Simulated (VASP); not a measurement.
# AlP3 (P6_3/mcm) in VASP: notebook, part 2 of 2

VASP 6.6.1. Earlier steps stand in the parts before.

**4. Relaxation of cell and atoms, PBE**

This run uses another cell than the first one, of 22.48 Å³/atom.

Input file INCAR:

```
SYSTEM = AlP3
PREC     = Accurate       ! precision mode
ENCUT    = 500            ! plane-wave cutoff, eV
EDIFF    = 1E-7           ! SCF threshold, eV
ISMEAR   = 0              ! smearing method
SIGMA    = 0.1            ! smearing width, eV
LREAL    = .False.        ! projectors in reciprocal space
LASPH    = .True.         ! aspherical terms in the spheres
NELM     = 120            ! most SCF steps
ALGO     = Normal         ! electronic algorithm
ISIF     = 3              ! what is computed and relaxed
LWAVE    = .False.        ! write WAVECAR
LCHARG   = .False.        ! write CHGCAR
GGA      = PE             ! functional
IBRION   = 2              ! ionic algorithm
NSW      = 90             ! ionic steps
EDIFFG   = -0.04          ! ionic threshold
GGA_COMPAT= .False.      
NELMIN   = 4
```

Input file KPOINTS:

```
Automatic mesh
0
Gamma
  3 3 4
  0 0 0
```

Input file POSCAR:

```
AlP3
1.0
    5.9744796831      0.0000000000      0.0000000000
   -2.9872398416      5.1740511799      0.0000000000
    0.0000000000      0.0000000000      5.8166504139
Al P
2 6
Direct
    0.0000000000      0.0000000000      0.0000000000
    0.0000000000      0.0000000000      0.5000000000
    0.2600000000      0.0000000000      0.2500000000
    0.2600000000      0.2600000000      0.7500000000
    0.0000000000      0.2600000000      0.2500000000
    0.7400000000      0.0000000000      0.7500000000
    0.7400000000      0.7400000000      0.2500000000
    0.0000000000      0.7400000000      0.7500000000
```

Potentials or basis: VASP PAW PBE potentials, release 64 (Al, P).

On the command line:

```sh
$ cat potpaw_PBE.64/Al/POTCAR potpaw_PBE.64/P/POTCAR > POTCAR
$ mpirun -np 1 vasp_std > vasp.out
```

OUTCAR:

```text
SYSTEM = AlP3
   PREC = Accurate
   ENCUT = 500
   EDIFF = 1E-7
   ISMEAR = 0
   LREAL = .False.
   LASPH = .True.
   NELM = 120
   ISIF = 3
   GGA = PE
   IBRION = 2
   NSW = 90
   EDIFFG = -0.04
   NELMIN = 4

 ion  position               nearest neighbor table
   1  0.000  0.000  0.000-   4 2.13   7 2.13   5 2.13   8 2.13   3 2.13   6 2.13   2 2.91   2 2.91

   2  0.000  0.000  0.500-   4 2.13   7 2.13   5 2.13   8 2.13   3 2.13   6 2.13   1 2.91   1 2.91

   3  0.260  0.000  0.250-   1 2.13   2 2.13   7 2.69   5 2.69
   4  0.260  0.260  0.750-   1 2.13   2 2.13   8 2.69   6 2.69
   5  0.000  0.260  0.250-   1 2.13   2 2.13   7 2.69   3 2.69
   6  0.740  0.000  0.750-   1 2.13   2 2.13   4 2.69   8 2.69
   7  0.740  0.740  0.250-   1 2.13   2 2.13   5 2.69   3 2.69
   8  0.000  0.740  0.750-   1 2.13   2 2.13   4 2.69   6 2.69

  LATTYP: Found a hexagonal cell.
 ALAT       =     5.9744796831
 C/A-ratio  =     0.9735827591

  Lattice vectors:

 A1 = (   5.9744796831,   0.0000000000,   0.0000000000)
 A2 = (  -2.9872398416,   5.1740511799,   0.0000000000)
 A3 = (   0.0000000000,   0.0000000000,   5.8166504139)

Analysis of symmetry for initial positions (statically):
=====================================================================
 Subroutine PRICEL returns:
 Original cell was already a primitive cell.

 Routine SETGRP: Setting up the symmetry group for a
 hexagonal supercell.

 Subroutine GETGRP returns: Found 24 space group operations
 (whereof 12 operations were pure point group operations)
 out of a pool of 24 trial point group operations.

The static configuration has the point symmetry D_3d.
 The point group associated with its full space group is D_6h.

Analysis of symmetry for dynamics (positions and initial velocities):
=====================================================================
 Subroutine PRICEL returns:
 Original cell was already a primitive cell.

 Routine SETGRP: Setting up the symmetry group for a
 hexagonal supercell.

 Subroutine GETGRP returns: Found 24 space group operations
 (whereof 12 operations were pure point group operations)
 out of a pool of 24 trial point group operations.

The dynamic configuration has the point symmetry D_3d.
 The point group associated with its full space group is D_6h.

 Subroutine INISYM returns: Found 24 space group operations
 (whereof 12 operations are pure point group operations),
 and found     1 'primitive' translations

----------------------------------------------------------------------------------------

                                     Primitive cell

  volume of cell :     179.8058

  direct lattice vectors                    reciprocal lattice vectors
     5.974479683  0.000000000  0.000000000     0.167378592  0.096636075  0.000000000
    -2.987239842  5.174051180  0.000000000     0.000000000  0.193272151  0.000000000
     0.000000000  0.000000000  5.816650414     0.000000000  0.000000000  0.171920251

  length of vectors
     5.974479683  5.974479683  5.816650414     0.193272151  0.193272151  0.171920251

  position of ions in fractional coordinates (direct lattice)
     0.000000000  0.000000000  0.000000000
     0.000000000  0.000000000  0.500000000
     0.260000000  0.000000000  0.250000000
     0.260000000  0.260000000  0.750000000
     1.000000000  0.260000000  0.250000000
     0.740000000  0.000000000  0.750000000
     0.740000000  0.740000000  0.250000000
     1.000000000  0.740000000  0.750000000

  ion indices of the primitive-cell ions
   primitive index   ion index
[... 34 lines left out ...]

 Following reciprocal coordinates:
            Coordinates               Weight
  0.000000  0.000000  0.000000      1.000000
  0.333333  0.000000  0.000000      6.000000
  0.333333  0.333333  0.000000      2.000000
  0.000000  0.000000  0.250000      2.000000
  0.333333  0.000000  0.250000     12.000000
  0.333333  0.333333  0.250000      4.000000
  0.000000  0.000000  0.500000      1.000000
  0.333333  0.000000  0.500000      6.000000
  0.333333  0.333333  0.500000      2.000000
   k-points           NKPTS =      9   k-points in BZ     NKDIM =      9   number of bands    NBANDS=     23
   number of dos      NEDOS =    301   number of ions     NIONS =      8
   total plane-waves  NPLWV =  96768
   dimension x,y,z NGX =    48 NGY =   48 NGZ =   42
   dimension x,y,z NGXF=    96 NGYF=   96 NGZF=   84
   ions per type =               2   6
   NGX,Y,Z   is equivalent  to a cutoff of  13.36, 13.36, 12.00 a.u.
   NGXF,Y,Z  is equivalent  to a cutoff of  26.71, 26.71, 24.01 a.u.
 SYSTEM =  AlP3
   PREC   = accura    normal or accurate (medium, high low for compatibility)
   ISTART =      0    job   : 0-new  1-cont  2-samecut
   ICHARG =      2    charge: 1-file 2-atom 10-const
   ISPIN  =      1    spin polarized calculation?
   LNONCOLLINEAR =      F non collinear calculations
   LSORBIT =      F    spin-orbit coupling
   LASPH  =      T    aspherical Exc in radial PAW
   ENCUT  =  500.0 eV  36.75 Ry    6.06 a.u.  10.89 10.89 10.61*2*pi/ulx,y,z
   NELM   =    120;   NELMIN=  4; NELMDL= -5     # of ELM steps
   EDIFF  = 0.1E-06   stopping-criterion for ELM
   LREAL  =      F    real-space projection
   EDIFFG = -.4E-01   stopping-criterion for IOM
   NSW    =     90    number of steps for IOM
   IBRION =      2    ionic relax: 0-MD 1-quasi-New 2-CG
   NFREE  =      1    steps in history (QN), initial steepest desc. (CG)
   ISIF   =      3    stress and relaxation
   ISYM   =      2    0-nonsym 1-usesym 2-fastsym
   POTIM  = 0.5000    time-step for ionic-motion
   TEBEG  =    0.0;   TEEND  =   0.0 temperature during run
   PSTRESS=    0.0 pullay stress
   NELECT =      36.0000    total number of electrons
   NUPDOWN=      -1.0000    fix difference up-down
   EMIN   =  10.00;   EMAX   =-10.00  energy-range for DOS
   EFERMI =   0.00;   METHOD = LEGACY
   ISMEAR =     0;   SIGMA  =   0.10  broadening in eV -4-tet -1-fermi 0-gaus
   EFERMI_NEDOS =   21; number of points for ismear=-14 and -15
   IALGO  =     38    algorithm
   IMIX   =      4    mixing-type and parameters
     AMIX     =   0.40;   BMIX     =  1.00
     AMIX_MAG =   1.60;   BMIX_MAG =  1.00
  volume/ion in A,a.u.               =      22.48       151.67
  Fermi-wavevector in a.u.,A,eV,Ry     =   0.957726  1.809839 12.479784  0.917238
  Thomas-Fermi vector in A             =   2.086769
   LORBIT       =      0    0 simple, 1 ext, 2 COOP (PROOUT), +10 PAW based schemes
   GGA     = PE    functional components
   LHFCALC =     F    Hartree Fock is set to
   AEXX    =    0.0000 exact exchange contribution
   IVDW    =     0    specifies the selected vdW correction
   LEPSILON=     F    determine dielectric tensor
   LRPA    =     F    only Hartree local field effects (RPA)
 conjugate gradient relaxation of ions
 non-spin polarized calculation
 Gauss-broadening in eV      SIGMA  =   0.10
  energy-cutoff  :      500.00
  volume of cell :      179.81
 maximum number of plane-waves:      4575
 NGX is ok and might be reduce to    48
   NGX = 21   NGY = 21   NGZ = 21

--------------------------------------- Ionic step        1  -------------------------------------------

 number of electron      36.0000010 magnetization

 Free energy of the ion-electron system (eV)
  ---------------------------------------------------
  ext. energy  EPLUGINS =         0.00000000
  ---------------------------------------------------
  free energy    TOTEN  =       -27.87315090 eV

  energy without entropy =      -27.82331406  energy(sigma->0) =      -27.84823248

 E-fermi :   4.0967     XC(G=0):  -8.6973

 val. band max:        4.0523241293   @ k =   0.3333   0.0000   0.2500
 cond. band min:       4.1355999529   @ k =   0.3333   0.3333   0.0000
 fundamental gap:      0.0832758236
 Fermi energy:         4.0967349181

 k-point     1 :       0.0000    0.0000    0.0000
  band No.  band energies     occupation
      1     -10.4060      2.00000
      2      -8.2055      2.00000
      3      -6.0699      2.00000
      4      -6.0699      2.00000
      5      -4.6139      2.00000
      6      -4.6139      2.00000
[... 342 lines left out ...]
  FREE ENERGIE OF THE ION-ELECTRON SYSTEM (eV)
  ---------------------------------------------------
  free  energy   TOTEN  =       -33.4132072485 eV

  energy  without entropy=      -33.3939348627  energy(sigma->0) =      -33.40357106

[... ionic steps 4 to 10 ...]

--------------------------------------- Ionic step       11  -------------------------------------------

 number of electron      36.0000018 magnetization

------------------------ aborting loop because EDIFF is reached ----------------------------------------
[... 79 lines left out ...]
--------------------------------------- Ionic step       13  -------------------------------------------

 number of electron      35.9999988 magnetization

 Free energy of the ion-electron system (eV)
  ---------------------------------------------------
  ext. energy  EPLUGINS =         0.00000000
  ---------------------------------------------------
  free energy    TOTEN  =       -37.74217962 eV

  energy without entropy =      -37.72083862  energy(sigma->0) =      -37.73150912

 E-fermi :   2.9010     XC(G=0):  -8.2537

 val. band max:        2.8784237015   @ k =   0.3333   0.3333   0.0000
 cond. band min:       2.9536103910   @ k =   0.3333   0.0000   0.0000
 fundamental gap:      0.0751866894
 Fermi energy:         2.9010153765

 k-point     1 :       0.0000    0.0000    0.0000
  band No.  band energies     occupation
      1     -11.0205      2.00000
      2     -10.5434      2.00000
      3      -5.2125      2.00000
      4      -5.2125      2.00000
      5      -4.8725      2.00000
      6      -4.8725      2.00000
[... 258 lines left out ...]
  FREE ENERGIE OF THE ION-ELECTRON SYSTEM (eV)
  ---------------------------------------------------
  free  energy   TOTEN  =       -37.7421796240 eV

  energy  without entropy=      -37.7208386233  energy(sigma->0) =      -37.73150912

 reached required accuracy - stopping structural energy minimisation
```

It took 7.6 min on 1 thread of Intel Xeon 8481C, shared host; peak memory 0.31 GiB.

What came out:

* Free energy: -37.7422 eV
* Relaxed volume: 25.18 Å³/atom
* Relaxed cell: a = 5.390 Å, b = 5.390 Å, c = 8.007 Å, α = 90.00°, β = 90.00°, γ = 120.00°
* Space group after relaxing (to 0.1 Å): P6_3/mcm (No. 193)
* Energy gained by relaxing: 1233.6 meV/atom
* Ionic steps: 13
* Pressure after relaxing: 0.0 GPa
* Largest force after relaxing: 0.016 eV/Å
* Band gap on the k mesh: zero (bands 18 and 19 overlap by 0.19 eV)

Forces in eV/Å, atoms in the order of the input:
```
Al   0.000  0.000  0.000
Al   0.000  0.000  0.000
P   -0.016  0.000  0.000
P   -0.008 -0.014  0.000
P    0.008 -0.014  0.000
P    0.016  0.000  0.000
P    0.008  0.014  0.000
P   -0.008  0.014  0.000
```

Step by step:
| step | energy change (eV) | largest force (eV/Å) | pressure (GPa) | volume (Å³) |
| --- | --- | --- | --- | --- |
| 1 | 0.0000 | 3.0342 | 23.71 | 179.81 |
| 2 | -3.4596 | 2.8932 | -10.00 | 276.09 |
| 3 | -5.5401 | 2.0063 | -3.68 | 230.16 |
| 4 | -8.7166 | 1.9402 | -5.87 | 224.51 |
| 5 | -9.2285 | 1.5515 | -5.91 | 220.78 |
| 6 | -9.3906 | 1.4411 | -5.29 | 218.78 |
| 7 | -9.3948 | 0.7038 | -4.06 | 214.31 |
| 8 | -9.4524 | 1.0891 | -5.11 | 216.97 |
| 9 | -9.4412 | 1.2326 | -5.19 | 217.66 |
| 10 | -9.4150 | 2.0250 | 6.50 | 189.69 |
| 11 | -9.8488 | 0.1027 | -0.37 | 202.85 |
| 12 | -9.8489 | 0.1364 | -0.25 | 202.56 |
| 13 | -9.8690 | 0.0164 | 0.00 | 201.46 |

Final structure:
```xyz
8
Lattice="5.3902 0.0000 0.0000 -2.6951 4.6680 0.0000 0.0000 0.0000 8.0067" Properties=species:S:1:pos:R:3 pbc="T T T"
Al    0.0000    0.0000    0.0000
Al    0.0000    0.0000    4.0034
P     1.3483    0.0000    2.0017
P     0.6741    1.1676    6.0051
P    -0.6741    1.1676    2.0017
P     1.3468    4.6680    6.0051
P     2.0210    3.5004    2.0017
P     3.3692    3.5004    6.0051
```

Levels at points of the mesh, in eV from the Fermi level:
```csv
k point,band 14,band 15,band 16,band 17,band 18,band 19,band 20,band 21,band 22,band 23
"(0.00, 0.00, 0.00)",-2.47,-1.75,-1.75,-0.33,0.16,0.16,0.79,1.22,3.24,4.44
"(0.00, 0.00, 0.50)",-2.66,-0.84,-0.84,-0.84,-0.84,0.99,0.99,2.60,2.60,4.38
```

Caveat: the k points lie up to 0.45 Å⁻¹ apart in the final cell; semilocal functionals underestimate gaps, and a narrow one can read as zero; a cell axis changed by over 15 % at a fixed basis, so the end point is rough.

**5. The runs side by side**

| task | cell | k mesh | gap on the mesh (eV) | pressure (GPa) | largest force (eV/Å) |
| --- | --- | --- | --- | --- | --- |
| single point | a = 4.607, b = 4.607, c = 7.217 Å, angles 90.0, 90.0, 120.0°, 8 atoms, atomic positions A | 3 × 3 × 4 | none | -0.1 | 0.01 |
| single point | a = 4.638, b = 4.638, c = 7.255 Å, angles 90.0, 90.0, 120.0°, 8 atoms, atomic positions B | 9 × 9 × 6 | none | -0.1 | 0.01 |
| relaxation of cell and atoms | relaxed from a = 5.974, b = 5.974, c = 5.817 Å, angles 90.0, 90.0, 120.0°, 8 atoms, atomic positions C | 3 × 3 × 4 | none | 0.0 | 0.02 |

Alike in all rows: level PBE; potentials or basis VASP PAW PBE potentials, release 64 (Al, P); no spin polarisation; cutoff (eV) 500; smearing gaussian 0.1 eV.

Caveats: some runs use coarse meshes; semilocal functionals underestimate gaps, and a narrow one can read as zero (at least some runs); a cell axis changed by over 15 % at a fixed basis, so the end point is rough (at least some runs).

Total energies depend on the potentials used, so only differences within one code and one set of settings carry meaning.

The gap in the log of VASP goes by the Fermi energy; the results here count the filled bands.